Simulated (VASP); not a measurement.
# Si8N in VASP: single point with PBE+D3(BJ)

Aim: the single point of Si8N with PBE+D3(BJ).

Everything below comes from runs of VASP 6.6.1. Logs are shortened: lines on timing, memory, paths and dates and some standing lists are left out, and cuts for length are marked.

### 1 The cell of the first run

The cell holds a slab with vacuum, 18 atoms: a = 7.631 Å, b = 6.313 Å, c = 23.032 Å, α = 90.00°, β = 90.00°, γ = 90.00°.

### 2 Single point, PBE+D3(BJ)

Contents of INCAR:

```
SYSTEM = Si8N
  ALGO = Normal
  DIPOL = 0.5 0.5 0.298
  EDIFF = 1E-7
  ENCUT = 520
  GGA = PE
  IDIPOL = 3
  ISIF = 2
  ISMEAR = 0
  IVDW = 12
  LASPH = .TRUE.
  LCHARG = .FALSE.
  LDIPOL = .TRUE.
  LREAL = Auto
  LWAVE = .FALSE.
  NBANDS = 52
  NELM = 60
  PREC = Accurate
  SIGMA = 0.05
```

Contents of KPOINTS:

```
k-points
0
G
  4 4 1
  0 0 0
```

Contents of POSCAR:

```
Si8N
1.0
    7.6310340417      0.0000000000      0.0000000000
    0.0000000000      6.3129357835      0.0000000000
    0.0000000000      0.0000000000     23.0318711348
Si N
16 2
Direct
    0.0000000000      0.9369021389      0.1736723854
    0.5000000000      0.9369021389      0.1736723854
    0.0000000000      0.5630978611      0.1736723854
    0.5000000000      0.5630978611      0.1736723854
    0.2500000000      0.4369021389      0.2214950258
    0.7500000000      0.4369021389      0.2214950258
    0.2500000000      0.0630978611      0.2214950258
    0.7500000000      0.0630978611      0.2214950258
    0.2500000000      0.9332664455      0.3177235001
    0.7500000000      0.9332664455      0.3177235001
    0.2500000000      0.5667335545      0.3177235001
    0.7500000000      0.5667335545      0.3177235001
    0.0000000000      0.4266292811      0.3574121741
    0.5000000000      0.4266292811      0.3574121741
    0.0000000000      0.0733707189      0.3574121741
    0.5000000000      0.0733707189      0.3574121741
    0.1250000000      0.4266292811      0.5180591305
    0.1250000000      0.4266292811      0.5658190365
```

Potentials or basis: VASP PAW PBE potentials, release 64 (Si, N).

Launch:

```
cat potpaw_PBE.64/Si/POTCAR potpaw_PBE.64/N/POTCAR > POTCAR
mpirun -np 1 vasp_std > vasp.out
```

OUTCAR:

```text
SYSTEM = Si8N
   EDIFF = 1E-7
   ENCUT = 520
   GGA = PE
   ISIF = 2
   ISMEAR = 0
   IVDW = 12
   LASPH = .TRUE.
   LREAL = Auto
   NELM = 60
   PREC = Accurate
 IVDW          = 12

 ion  position               nearest neighbor table
   1  0.000  0.937  0.174-   7 2.34   8 2.34   3 2.36
   2  0.500  0.937  0.174-   7 2.34   8 2.34   4 2.36
   3  0.000  0.563  0.174-   5 2.34   6 2.34   1 2.36
   4  0.500  0.563  0.174-   5 2.34   6 2.34   2 2.36
   5  0.250  0.437  0.221-   3 2.34   4 2.34   7 2.36  11 2.36
   6  0.750  0.437  0.221-   3 2.34   4 2.34   8 2.36  12 2.36
   7  0.250  0.063  0.221-   1 2.34   2 2.34   5 2.36   9 2.36
   8  0.750  0.063  0.221-   1 2.34   2 2.34   6 2.36  10 2.36
   9  0.250  0.933  0.318-  15 2.29  16 2.29  11 2.31   7 2.36
  10  0.750  0.933  0.318-  15 2.29  16 2.29  12 2.31   8 2.36
  11  0.250  0.567  0.318-  13 2.29  14 2.29   9 2.31   5 2.36
  12  0.750  0.567  0.318-  13 2.29  14 2.29  10 2.31   6 2.36
  13  0.000  0.427  0.357-  15 2.23  12 2.29  11 2.29
  14  0.500  0.427  0.357-  16 2.23  12 2.29  11 2.29
  15  0.000  0.073  0.357-  13 2.23  10 2.29   9 2.29
  16  0.500  0.073  0.357-  14 2.23  10 2.29   9 2.29
  17  0.125  0.427  0.518-  18 1.10
  18  0.125  0.427  0.566-  17 1.10

  LATTYP: Found a simple orthorhombic cell.
 ALAT       =     6.3129357835
 B/A-ratio  =     1.2087932308
 C/A-ratio  =     3.6483613844

  Lattice vectors:

 A1 = (   0.0000000000,  -6.3129357835,   0.0000000000)
 A2 = (   7.6310340417,   0.0000000000,   0.0000000000)
 A3 = (   0.0000000000,   0.0000000000,  23.0318711348)

Analysis of symmetry for initial positions (statically):
=====================================================================
 Subroutine PRICEL returns:
 Original cell was already a primitive cell.

 Routine SETGRP: Setting up the symmetry group for a
 simple orthorhombic supercell.

 Subroutine GETGRP returns: Found  1 space group operations
 (whereof  1 operations were pure point group operations)
 out of a pool of  8 trial point group operations.

The static configuration has the point symmetry C_1 .

Analysis of symmetry for dynamics (positions and initial velocities):
=====================================================================
 Subroutine PRICEL returns:
 Original cell was already a primitive cell.

 Routine SETGRP: Setting up the symmetry group for a
 simple orthorhombic supercell.

 Subroutine GETGRP returns: Found  1 space group operations
 (whereof  1 operations were pure point group operations)
 out of a pool of  8 trial point group operations.

The dynamic configuration has the point symmetry C_1 .

 Subroutine INISYM returns: Found  1 space group operations
 (whereof  1 operations are pure point group operations),
 and found     1 'primitive' translations

----------------------------------------------------------------------------------------

                                     Primitive cell

  volume of cell :    1109.5426

  direct lattice vectors                    reciprocal lattice vectors
     7.631034042  0.000000000  0.000000000     0.131043839  0.000000000  0.000000000
     0.000000000  6.312935784  0.000000000     0.000000000  0.158404906  0.000000000
     0.000000000  0.000000000 23.031871135     0.000000000  0.000000000  0.043418096

  length of vectors
     7.631034042  6.312935784 23.031871135     0.131043839  0.158404906  0.043418096

  position of ions in fractional coordinates (direct lattice)
     0.000000000  0.936902139  0.173672385
     0.500000000  0.936902139  0.173672385
     0.000000000  0.563097861  0.173672385
     0.500000000  0.563097861  0.173672385
     0.250000000  0.436902139  0.221495026
     0.750000000  0.436902139  0.221495026
[... 10 lines left out ...]
     0.125000000  0.426629281  0.518059130
     0.125000000  0.426629281  0.565819037

  ion indices of the primitive-cell ions
   primitive index   ion index
                 1           1
                 2           2
                 3           3
                 4           4
                 5           5
                 6           6
[... 10 lines left out ...]
                17          17
                18          18

----------------------------------------------------------------------------------------

 KPOINTS: k-points

Automatic generation of k-mesh.
 Grid dimensions read from file:
 generate k-points for:    4    4    1

 Generating k-lattice:

  Cartesian coordinates                     Fractional coordinates (reciprocal lattice)
     0.032760960  0.000000000  0.000000000     0.250000000  0.000000000  0.000000000
     0.000000000  0.039601227  0.000000000     0.000000000  0.250000000  0.000000000
     0.000000000  0.000000000  0.043418096     0.000000000  0.000000000  1.000000000

  Length of vectors
     0.032760960  0.039601227  0.043418096

  Shift w.r.t. Gamma in fractional coordinates (k-lattice)
     0.000000000  0.000000000  0.000000000

 Subroutine IBZKPT returns following result:
 ===========================================

 Found     10 irreducible k-points:

 Following reciprocal coordinates:
            Coordinates               Weight
  0.000000  0.000000  0.000000      1.000000
  0.250000  0.000000  0.000000      2.000000
  0.500000  0.000000  0.000000      1.000000
  0.000000  0.250000  0.000000      2.000000
  0.250000  0.250000  0.000000      2.000000
 -0.250000  0.250000  0.000000      2.000000
  0.500000  0.250000  0.000000      2.000000
  0.000000  0.500000  0.000000      1.000000
  0.250000  0.500000  0.000000      2.000000
  0.500000  0.500000  0.000000      1.000000
   k-points           NKPTS =     10   k-points in BZ     NKDIM =     10   number of bands    NBANDS=     52
   number of dos      NEDOS =    301   number of ions     NIONS =     18
   total plane-waves  NPLWV = 518400
   dimension x,y,z NGX =    60 NGY =   48 NGZ =  180
   dimension x,y,z NGXF=   120 NGYF=   96 NGZF=  360
   ions per type =              16   2
   NGX,Y,Z   is equivalent  to a cutoff of  13.07, 12.64, 12.99 a.u.
   NGXF,Y,Z  is equivalent  to a cutoff of  26.14, 25.28, 25.99 a.u.
 SYSTEM =  Si8N
   PREC   = accura    normal or accurate (medium, high low for compatibility)
   ISTART =      0    job   : 0-new  1-cont  2-samecut
   ICHARG =      2    charge: 1-file 2-atom 10-const
   ISPIN  =      1    spin polarized calculation?
   LNONCOLLINEAR =      F non collinear calculations
   LSORBIT =      F    spin-orbit coupling
   LASPH  =      T    aspherical Exc in radial PAW
   ENCUT  =  520.0 eV  38.22 Ry    6.18 a.u.  14.19 11.74 42.82*2*pi/ulx,y,z
   NELM   =     60;   NELMIN=  2; NELMDL= -5     # of ELM steps
   EDIFF  = 0.1E-06   stopping-criterion for ELM
   LREAL  =      T    real-space projection
   EDIFFG = 0.1E-05   stopping-criterion for IOM
   NSW    =      0    number of steps for IOM
   IBRION =     -1    ionic relax: 0-MD 1-quasi-New 2-CG
   NFREE  =      0    steps in history (QN), initial steepest desc. (CG)
   ISIF   =      2    stress and relaxation
   ISYM   =      2    0-nonsym 1-usesym 2-fastsym
   POTIM  = 0.5000    time-step for ionic-motion
   TEBEG  =    0.0;   TEEND  =   0.0 temperature during run
   PSTRESS=    0.0 pullay stress
   NELECT =      74.0000    total number of electrons
   NUPDOWN=      -1.0000    fix difference up-down
   EMIN   =  10.00;   EMAX   =-10.00  energy-range for DOS
   EFERMI =   0.00;   METHOD = LEGACY
   ISMEAR =     0;   SIGMA  =   0.05  broadening in eV -4-tet -1-fermi 0-gaus
   EFERMI_NEDOS =   21; number of points for ismear=-14 and -15
   IALGO  =     38    algorithm
   IMIX   =      4    mixing-type and parameters
     AMIX     =   0.40;   BMIX     =  1.00
     AMIX_MAG =   1.60;   BMIX_MAG =  1.00
  volume/ion in A,a.u.               =      61.64       415.98
  Fermi-wavevector in a.u.,A,eV,Ry     =   0.663902  1.254593  5.996986  0.440766
  Thomas-Fermi vector in A             =   1.737424
   LORBIT       =      0    0 simple, 1 ext, 2 COOP (PROOUT), +10 PAW based schemes
   GGA     = PE    functional components
   LHFCALC =     F    Hartree Fock is set to
   AEXX    =    0.0000 exact exchange contribution
   IVDW    =    12    specifies the selected vdW correction
   LEPSILON=     F    determine dielectric tensor
   LRPA    =     F    only Hartree local field effects (RPA)
 non-spin polarized calculation
 Gauss-broadening in eV      SIGMA  =   0.05
  energy-cutoff  :      520.00
  volume of cell :     1109.54
 maximum number of plane-waves:     29920
 NGX is ok and might be reduce to    60

 dipolmoment           0.000000      0.000000      0.000031 electrons x Angstroem

 number of electron      73.9999999 magnetization

 dipolmoment           0.000000      0.000000     -0.040991 electrons x Angstroem

 Free energy of the ion-electron system (eV)
  ---------------------------------------------------
  ext. energy  EPLUGINS =         0.00000000
  ---------------------------------------------------
  free energy    TOTEN  =       -95.40441615 eV

  energy without entropy =      -95.39971021  energy(sigma->0) =      -95.40206318

 E-fermi :  -1.4701     XC(G=0):  -3.7050

 val. band max:       -1.5223425461   @ k =   0.0000   0.2500   0.0000
 cond. band min:      -1.4236720424   @ k =   0.2500   0.5000   0.0000
 fundamental gap:      0.0986705037
 Fermi energy:        -1.4701097094

 k-point     1 :       0.0000    0.0000    0.0000
  band No.  band energies     occupation
      1     -25.3829      2.00000
      2     -13.1279      2.00000
      3     -11.8125      2.00000
      4     -11.4359      2.00000
      5     -10.7616      2.00000
      6     -10.5186      2.00000
[... 41 lines left out ...]
     48       1.5787      0.00000
     49       1.5921      0.00000
[... 466 lines left out ...]
     48       1.8981      0.00000
     49       1.9192      0.00000
 [bands above 49 left out]

------------------------ aborting loop because EDIFF is reached ----------------------------------------

 vacuum level on the upper side and lower side of the slab       (xc-potential included)        -0.134         0.022

 Edisp (eV)   -4.24822

 E8    (eV) :    -1.8326

  FORCE on cell =-STRESS in cart. coord.  units (eV):
  Direction    XX          YY          ZZ          XY          YZ          ZX
  --------------------------------------------------------------------------------------
  -------------------------------------------------------------------------------------
  Total       3.62675    -2.09726    -1.07976     0.00922     0.02802     0.05825
  in kB       5.23703    -3.02844    -1.55918     0.01331     0.04047     0.08411
  external pressure =        0.22 kB  Pullay stress =        0.00 kB

 VOLUME and BASIS-vectors are now :
 -----------------------------------------------------------------------------
  energy-cutoff  :      520.00
  volume of cell :     1109.54
      direct lattice vectors                 reciprocal lattice vectors
     7.631034042  0.000000000  0.000000000     0.131043839  0.000000000  0.000000000
     0.000000000  6.312935784  0.000000000     0.000000000  0.158404906  0.000000000
     0.000000000  0.000000000 23.031871135     0.000000000  0.000000000  0.043418096

 POSITION                                       TOTAL-FORCE (eV/Angst)
 -----------------------------------------------------------------------------------
      0.00000      5.91460      4.00000         0.000726     -0.774854      0.628470
      3.81552      5.91460      4.00000        -0.002127     -0.777359      0.633951
      0.00000      3.55480      4.00000        -0.000218      0.775727      0.626833
      3.81552      3.55480      4.00000         0.001755      0.774620      0.621424
      1.90776      2.75814      5.10144        -0.003329      0.011034     -0.589283
      5.72328      2.75814      5.10144         0.001506      0.012296     -0.589869
[... 10 lines left out ...]
      0.95388      2.69328     11.93187         0.027363      0.014635     -2.121106
      0.95388      2.69328     13.03187        -0.010178     -0.007897      2.107445
 -----------------------------------------------------------------------------------
    total drift:                                0.000062     -0.000798      0.020208

  FREE ENERGIE OF THE ION-ELECTRON SYSTEM (eV)
  ---------------------------------------------------
  free  energy   TOTEN  =       -99.6526339726 eV

  energy  without entropy=      -99.6479280322  energy(sigma->0) =      -99.65028100

 vacuum level on the upper side and lower side of the slab         3.056         3.218
```

Run time: 23 min. Hardware: 1 thread of AMD EPYC 7R13 (Zen 3), shared host; peak memory 1.1 GiB.

Results:

| Property | Result |
| --- | --- |
| Free energy | -99.6526 eV |
| Largest force | 2.121 eV/Å |
| Band gap on the k mesh | zero (bands 37 and 38 overlap by 0.36 eV) |
| Dispersion energy per atom | -0.236 eV |

Forces on the atoms (eV/Å):
```
Si   0.001 -0.775  0.628
Si  -0.002 -0.777  0.634
Si   0.000  0.776  0.627
Si   0.002  0.775  0.621
Si  -0.003  0.011 -0.589
Si   0.002  0.012 -0.590
Si   0.002 -0.014 -0.594
Si  -0.002 -0.013 -0.594
Si  -0.004 -0.001 -0.005
Si   0.005  0.000 -0.003
Si  -0.002  0.010  0.008
Si   0.000  0.006 -0.001
Si  -0.007 -0.073 -0.064
Si  -0.004 -0.066 -0.020
Si  -0.004  0.057 -0.017
Si   0.000  0.067 -0.027
N    0.027  0.015 -2.121
N   -0.010 -0.008  2.107
```

Caveat: the standard files for N, O and F lose accuracy on very short bonds.

The gap in the log of VASP goes by the Fermi energy; the results here count the filled bands.